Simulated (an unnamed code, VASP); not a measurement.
IrPt2 in VASP and in the unnamed code

```xyz
3
Lattice="0.0000 2.7797 2.7797 2.7797 0.0000 2.7797 2.7797 2.7797 0.0000" Properties=species:S:1:pos:R:3 pbc="T T T"
Ir    0.0000    0.0000    0.0000
Pt    4.1695    4.1695    4.1695
Pt    2.7797    2.7797    2.7797
```

Change from the starting cell: species swapped into the Cu2Se type (F-43m, No. 216).

Alike in both runs: task relaxation of cell and atoms; functional PBE; k mesh 6 × 6 × 6; occupations gaussian, width 0.2 eV; no spin polarisation.

```csv
,VASP,unnamed code
version,VASP 6.6.1,unnamed code
potentials or method,"VASP PAW PBE potentials, release 64 (Ir, Pt), cutoff 500 eV","scalar-relativistic, plane waves, PAW"
valence electrons in the cell,29,53
```

The unnamed code gave:

| Quantity | Value |
| --- | --- |
| gap on the k mesh at the Fermi level, each at its own relaxed structure (eV) | none |
| relaxed volume (Å³/atom) | 18.12 |
| relaxed cell length with the largest relative difference (Å) | 4.252 |

**Question.** What did VASP give for the same quantities?

**Answer.** gap on the k mesh at the Fermi level, each at its own relaxed structure (eV): none; relaxed volume (Å³/atom): 18.10; relaxed cell length with the largest relative difference (Å): 4.251.

A gap of «none» marks a metal or a gap that the smearing closes. VASP's potentials hold 29 valence electrons a cell and the unnamed code's 53, so a difference there can come from the potentials and not from the codes.

Spin-orbit coupling is off throughout. Noted on VASP's run: the volume moved by over 15 %.

How long it took:

|  | VASP | unnamed code |
| --- | --- | --- |
| wall time | not given | 13 s |
| run on | 1 core | 1 thread |
| processor | AMD EPYC 7R43 (Zen 3) | Intel Xeon Platinum 8488C (Sapphire Rapids) |
| launch command | `mpirun -np 1 vasp_std > vasp.out` | `dft run input.yaml --threads 1 --pin off --max-ram 2560MiB --backend cpu --events-out ev --progress --plain --runs-dir out` |

Each time is that of a single run on a shared host, so it is rough. The unnamed code's time covers its whole relaxation, of 5 steps. The unnamed code was a development build.
